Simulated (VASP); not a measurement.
Here is a VASP 6.6.1 calculation.

File INCAR:

```
SYSTEM = Si2Mo
ALGO = Normal
EDIFF = 1E-6
EDIFFG = -0.01
ENCUT = 600
GGA = RE
IBRION = 2
ISIF = 4
ISMEAR = 0
LASPH = .TRUE.
LCHARG = .FALSE.
LREAL = .FALSE.
LWAVE = .FALSE.
NELM = 80
NSW = 60
PREC = Accurate
SIGMA = 0.05
```

Contents of KPOINTS:

```
k-points
0
G
  10 10 10
  0 0 0
```

POSCAR

```
Si2Mo
1.0
   -1.6149110682      1.6149110682      3.9425622949
    1.6149110682     -1.6149110682      3.9425622949
    1.6149110682      1.6149110682     -3.9425622949
Si Mo
2 1
Direct
    0.3353465593      0.3353465593      0.0000000000
    0.6646534407      0.6646534407      0.0000000000
    0.0000000000      0.0000000000      0.0000000000
```

Potentials or basis: VASP PAW PBE potentials, release 64 (Si, Mo_sv).

Run with:

```bash
$ cat potpaw_PBE.64/Si/POTCAR potpaw_PBE.64/Mo_sv/POTCAR > POTCAR
$ mpirun -np 1 vasp_std > vasp.out
```

Q: Predict the band gap on the k mesh.

A: Zero (bands 11 and 12 overlap by 0.92 eV).

Forces on the atoms (eV/Å):
```
Si   0.000  0.000 -0.005
Si   0.000  0.000  0.005
Mo   0.000  0.000  0.000
```

Caveat: the PAW data sets were made with another functional, which shifts forces and pressure a little.

The revPBE cell relaxation behind this (3 atoms in its input) took 83 s of wall time on one MPI rank of Intel Xeon Platinum 8488C (Sapphire Rapids). The host was shared, so the time is rough.
